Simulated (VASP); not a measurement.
# Cd (C2/c) in VASP: single point with revPBE

Aim: the single point of Cd with revPBE.

All numbers are computed with VASP 6.6.1; they aren't measurements. Logs are shortened: lines on timing, memory, paths and dates and some standing lists are left out, and cuts for length are marked.

## Step 1: The cell of the first run

The typed cell holds 2 atoms: a = 3.041 Å, b = 3.041 Å, c = 6.740 Å, α = 103.02°, β = 103.02°, γ = 119.95°.

## Step 2: Single point, revPBE

Contents of INCAR:

```
PREC     = Accurate       # precision mode
ENCUT    = 520            # plane-wave cutoff, eV
EDIFF    = 1E-7           # SCF threshold, eV
ISMEAR   = -1             # smearing method
SIGMA    = 0.1            # smearing width, eV
LREAL    = False          # projectors in reciprocal space
LASPH    = True           # aspherical terms in the spheres
NELM     = 60             # most SCF steps
ALGO     = Normal         # electronic algorithm
ISIF     = 2              # what is computed and relaxed
LWAVE    = False          # write WAVECAR
LCHARG   = False          # write CHGCAR
GGA      = RE             # functional
NBANDS   = 19             # bands
ISYM     = 0
```

Contents of KPOINTS:

```
regular mesh
0
Gamma
  12 12 8
```

Contents of POSCAR:

```
Cd
1.0
   -2.0231950677      1.6998715491      1.5042544087
    1.6998715491     -2.0231950677      1.5042544087
    4.5291944196      4.5291944196     -2.0964220254
Cd
2
Direct
    0.9585899964      0.0414100036      0.0000000000
    0.7914100036      0.2085899964      0.5000000000
```

Potentials or basis: VASP PAW PBE potentials, release 64 (Cd).

Run with:

```
$ cat potpaw_PBE.64/Cd/POTCAR > POTCAR
$ mpirun -np 1 vasp_std > vasp.out
```

OUTCAR:

```text
PREC = Accurate
   ENCUT = 520
   EDIFF = 1E-7
   ISMEAR = -1
   LREAL = False
   LASPH = True
   NELM = 60
   ISIF = 2
   GGA = RE
   ISYM = 0

 ion  position               nearest neighbor table
   1  0.959  0.041  0.000-   2 3.48   2 3.48   2 3.48   2 3.48   2 3.49   2 3.49
   2  0.791  0.209  0.500-   1 3.48   1 3.48   1 3.48   1 3.48   1 3.49   1 3.49

IMPORTANT INFORMATION: All symmetrisations will be switched off!
NOSYMM: (Re-)initialisation of all symmetry stuff for point group C_1.

----------------------------------------------------------------------------------------

                                     Primitive cell

  volume of cell :      48.2074

  direct lattice vectors                    reciprocal lattice vectors
    -2.023195068  1.699871549  1.504254409    -0.053344322  0.215251462  0.349790694
     1.699871549 -2.023195068  1.504254409     0.215251462 -0.053344322  0.349790694
     4.529194420  4.529194420 -2.096422025     0.116173903  0.116173903  0.024970347

  length of vectors
     3.040668165  3.040668165  6.739598615     0.414164627  0.414164627  0.166181436

  position of ions in fractional coordinates (direct lattice)
     0.958589996  0.041410004  0.000000000
     0.791410004  0.208589996  0.500000000

  ion indices of the primitive-cell ions
   primitive index   ion index
                 1           1
                 2           2

----------------------------------------------------------------------------------------

 KPOINTS: regular mesh

Automatic generation of k-mesh.
 Grid dimensions read from file:
 generate k-points for:   12   12    8

 Generating k-lattice:

  Cartesian coordinates                     Fractional coordinates (reciprocal lattice)
    -0.004445360  0.017937622  0.029149224     0.083333333  0.000000000 -0.000000000
     0.017937622 -0.004445360  0.029149224     0.000000000  0.083333333 -0.000000000
     0.014521738  0.014521738  0.003121293     0.000000000  0.000000000  0.125000000

  Length of vectors
     0.034513719  0.034513719  0.020772680

  Shift w.r.t. Gamma in fractional coordinates (k-lattice)
     0.000000000  0.000000000  0.000000000

 Subroutine IBZKPT returns following result:
 ===========================================

 Found    580 irreducible k-points:

 Following reciprocal coordinates:
            Coordinates               Weight
  0.000000  0.000000  0.000000      1.000000
  0.083333  0.000000 -0.000000      2.000000
  0.000000 -0.083333  0.000000      2.000000
  0.166667  0.000000  0.000000      2.000000
  0.000000 -0.166667  0.000000      2.000000
  0.250000  0.000000 -0.000000      2.000000
[... 16 lines left out ...]
  0.500000  0.083333  0.000000      2.000000
 -0.083333  0.500000 -0.000000      2.000000
 [... further k-points ...]
   k-points           NKPTS =    580   k-points in BZ     NKDIM =    580   number of bands    NBANDS=     19
   number of dos      NEDOS =    301   number of ions     NIONS =      2
   total plane-waves  NPLWV =  28800
   dimension x,y,z NGX =    24 NGY =   24 NGZ =   50
   dimension x,y,z NGXF=    48 NGYF=   48 NGZF=  100
   ions per type =               2
   NGX,Y,Z   is equivalent  to a cutoff of  13.12, 13.12, 12.33 a.u.
   NGXF,Y,Z  is equivalent  to a cutoff of  26.24, 26.24, 24.67 a.u.
 SYSTEM =  unknown system
   PREC   = accura    normal or accurate (medium, high low for compatibility)
   ISTART =      0    job   : 0-new  1-cont  2-samecut
   ICHARG =      2    charge: 1-file 2-atom 10-const
   ISPIN  =      1    spin polarized calculation?
   LNONCOLLINEAR =      F non collinear calculations
   LSORBIT =      F    spin-orbit coupling
   LASPH  =      T    aspherical Exc in radial PAW
   ENCUT  =  520.0 eV  38.22 Ry    6.18 a.u.   5.65  5.65 12.53*2*pi/ulx,y,z
   NELM   =     60;   NELMIN=  2; NELMDL= -5     # of ELM steps
   EDIFF  = 0.1E-06   stopping-criterion for ELM
   LREAL  =      F    real-space projection
   EDIFFG = 0.1E-05   stopping-criterion for IOM
   NSW    =      0    number of steps for IOM
   IBRION =     -1    ionic relax: 0-MD 1-quasi-New 2-CG
   NFREE  =      0    steps in history (QN), initial steepest desc. (CG)
   ISIF   =      2    stress and relaxation
   ISYM   =      0    0-nonsym 1-usesym 2-fastsym
   POTIM  = 0.5000    time-step for ionic-motion
   TEBEG  =    0.0;   TEEND  =   0.0 temperature during run
   PSTRESS=    0.0 pullay stress
   NELECT =      24.0000    total number of electrons
   NUPDOWN=      -1.0000    fix difference up-down
   EMIN   =  10.00;   EMAX   =-10.00  energy-range for DOS
   EFERMI =   0.00;   METHOD = LEGACY
   ISMEAR =    -1;   SIGMA  =   0.10  broadening in eV -4-tet -1-fermi 0-gaus
   EFERMI_NEDOS =   21; number of points for ismear=-14 and -15
   IALGO  =     38    algorithm
   IMIX   =      4    mixing-type and parameters
     AMIX     =   0.40;   BMIX     =  1.00
     AMIX_MAG =   1.60;   BMIX_MAG =  1.00
  volume/ion in A,a.u.               =      24.10       162.66
  Fermi-wavevector in a.u.,A,eV,Ry     =   1.297500  2.451920 22.905497  1.683507
  Thomas-Fermi vector in A             =   2.428889
   LORBIT       =      0    0 simple, 1 ext, 2 COOP (PROOUT), +10 PAW based schemes
   GGA     = RE    functional components
   LHFCALC =     F    Hartree Fock is set to
   AEXX    =    0.0000 exact exchange contribution
   IVDW    =     0    specifies the selected vdW correction
   LEPSILON=     F    determine dielectric tensor
   LRPA    =     F    only Hartree local field effects (RPA)
 non-spin polarized calculation
  energy-cutoff  :      520.00
  volume of cell :       48.21
 maximum number of plane-waves:      1311
   NGX = 11   NGY = 11   NGZ = 25

 number of electron      23.9999998 magnetization

 Free energy of the ion-electron system (eV)
  ---------------------------------------------------
  ext. energy  EPLUGINS =         0.00000000
  ---------------------------------------------------
  free energy    TOTEN  =        -0.86009041 eV

  energy without entropy =       -0.84307882  energy(sigma->0) =       -0.85158462

 E-fermi :   2.3752     XC(G=0): -10.3523

 val. band max:        2.3538381158   @ k =   0.5000   0.5000   0.5000
 cond. band min:       2.4071023514   @ k =  -0.0833  -0.2500   0.3750
 fundamental gap:      0.0532642356
 Fermi energy:         2.3752475161

 k-point     1 :       0.0000    0.0000    0.0000
  band No.  band energies     occupation
      1      -7.2324      2.00000
      2      -7.0836      2.00000
      3      -6.7416      2.00000
      4      -6.7366      2.00000
      5      -6.7116      2.00000
      6      -6.7064      2.00000
[... 11 lines left out ...]
     18      16.8662      0.00000
     19      17.7264      0.00000

 k-point     2 :       0.0833    0.0000   -0.0000
  band No.  band energies     occupation
      1      -7.1690      2.00000
      2      -7.0339      2.00000
      3      -6.7615      2.00000
      4      -6.7312      2.00000
      5      -6.6821      2.00000
      6      -6.6541      2.00000
[... 11 lines left out ...]
     18      16.3329      0.00000
     19      17.6508      0.00000

 k-point     3 :       0.0000   -0.0833    0.0000
  band No.  band energies     occupation
      1      -7.1690      2.00000
      2      -7.0339      2.00000
      3      -6.7615      2.00000
      4      -6.7312      2.00000
      5      -6.6821      2.00000
      6      -6.6541      2.00000
[... 11 lines left out ...]
     18      16.3329      0.00000
     19      17.6508      0.00000

 k-point     4 :       0.1667    0.0000    0.0000
  band No.  band energies     occupation
      1      -7.0694      2.00000
      2      -6.9534      2.00000
      3      -6.7972      2.00000
      4      -6.7215      2.00000
      5      -6.5281      2.00000
      6      -6.5057      2.00000
[... 11 lines left out ...]
     18      15.8140      0.00000
     19      16.8149      0.00000

 k-point     5 :       0.0000   -0.1667    0.0000
  band No.  band energies     occupation
      1      -7.0694      2.00000
      2      -6.9534      2.00000
      3      -6.7972      2.00000
      4      -6.7215      2.00000
      5      -6.5281      2.00000
      6      -6.5057      2.00000
[... 11 lines left out ...]
     18      15.8140      0.00000
     19      16.8149      0.00000

 k-point     6 :       0.2500    0.0000   -0.0000
  band No.  band energies     occupation
      1      -7.1197      2.00000
      2      -7.0212      2.00000
      3      -6.7709      2.00000
      4      -6.6516      2.00000
      5      -6.5283      2.00000
      6      -6.3972      2.00000
[... 11 lines left out ...]
     18      15.3328      0.00000
     19      15.4684      0.00000

 k-point     7 :       0.0000   -0.2500    0.0000
  band No.  band energies     occupation
      1      -7.1197      2.00000
      2      -7.0212      2.00000
      3      -6.7709      2.00000
      4      -6.6516      2.00000
      5      -6.5283      2.00000
      6      -6.3972      2.00000
[... 11 lines left out ...]
     18      15.3328      0.00000
     19      15.4683      0.00000

 k-point     8 :       0.3333   -0.0000   -0.0000
  band No.  band energies     occupation
      1      -7.2201      2.00000
      2      -7.1536      2.00000
      3      -6.8939      2.00000
      4      -6.7781      2.00000
      5      -6.3689      2.00000
      6      -6.3566      2.00000
[... 256 lines left out ...]
 k-point    20 :      -0.0833   -0.3333    0.0000
  band No.  band energies     occupation
      1      -7.1907      2.00000
      2      -7.1568      2.00000
      3      -6.9280      2.00000
      4      -6.8680      2.00000
      5      -6.3809      2.00000
      6      -6.3009      2.00000
[... 11 lines left out ...]
     18      11.4279      0.00000
     19      13.9684      0.00000

 k-point    21 :       0.4167    0.0833   -0.0000
  band No.  band energies     occupation
      1      -7.2358      2.00000
      2      -7.2357      2.00000
      3      -6.9655      2.00000
      4      -6.9646      2.00000
      5      -6.3571      2.00000
      6      -6.3568      2.00000
[... 11 lines left out ...]
     18      10.6775      0.00000
     19      13.1883      0.00000

 k-point    22 :      -0.0833   -0.4167    0.0000
  band No.  band energies     occupation
      1      -7.2358      2.00000
      2      -7.2357      2.00000
      3      -6.9655      2.00000
      4      -6.9646      2.00000
      5      -6.3571      2.00000
      6      -6.3568      2.00000
[... 11 lines left out ...]
     18      10.6775      0.00000
     19      13.1882      0.00000

 k-point    23 :       0.5000    0.0833    0.0000
  band No.  band energies     occupation
      1      -7.2530      2.00000
      2      -7.2201      2.00000
      3      -6.9926      2.00000
      4      -6.9241      2.00000
      5      -6.3981      2.00000
      6      -6.3141      2.00000
[... 11 lines left out ...]
     18      11.0728      0.00000
     19      12.9709      0.00000

 k-point    24 :      -0.0833    0.5000   -0.0000
  band No.  band energies     occupation
      1      -7.2530      2.00000
      2      -7.2201      2.00000
      3      -6.9926      2.00000
      4      -6.9241      2.00000
      5      -6.3981      2.00000
      6      -6.3141      2.00000
[... 11 lines left out ...]
     18      11.0728      0.00000
     19      12.9709      0.00000

 [... further k-points ...]

------------------------ aborting loop because EDIFF is reached ----------------------------------------

  FORCE on cell =-STRESS in cart. coord.  units (eV):
  Direction    XX          YY          ZZ          XY          YZ          ZX
  --------------------------------------------------------------------------------------
  -------------------------------------------------------------------------------------
  Total        0.0625528      0.0625553      0.0797965     -0.0258955     -0.0063972     -0.0063955
  in kB        2.0789505      2.0790323      2.6520438     -0.8606408     -0.2126102     -0.2125557
  external PRESSURE =       2.2700088 kB  Pullay stress =       0.0000000 kB

 VOLUME and BASIS-vectors are now :
 -----------------------------------------------------------------------------
  energy-cutoff  :      520.00
  volume of cell :       48.21
      direct lattice vectors                 reciprocal lattice vectors
    -2.023195068  1.699871549  1.504254409    -0.053344322  0.215251462  0.349790694
     1.699871549 -2.023195068  1.504254409     0.215251462 -0.053344322  0.349790694
     4.529194420  4.529194420 -2.096422025     0.116173903  0.116173903  0.024970347

 POSITION                                       TOTAL-FORCE (eV/Angst)
 -----------------------------------------------------------------------------------
     -1.86902      1.54570      1.50425        -0.000240      0.000240      0.000000
      1.01800      3.18787      0.45604         0.000240     -0.000240     -0.000000
 -----------------------------------------------------------------------------------
    total drift:                               -0.000000      0.000000      0.000000

  FREE ENERGIE OF THE ION-ELECTRON SYSTEM (eV)
  ---------------------------------------------------
  free  energy   TOTEN  =        -0.8600904076 eV

  energy  without entropy=       -0.8430788226  energy(sigma->0) =       -0.85158462
```

Wall time 3.9 min (1 thread of Intel Xeon (Emerald Rapids), shared host); peak memory 0.51 GiB.

Results:

```yaml
Free_energy: -0.8601 eV
Pressure: 0.2 GPa
Band_gap_on_the_k_mesh: zero (bands 12 and 13 overlap by 3.82 eV)
```

Caveat: the PAW data sets were made with another functional, which shifts forces and pressure a little.

The gap in the log of VASP goes by the Fermi energy; the results here count the filled bands.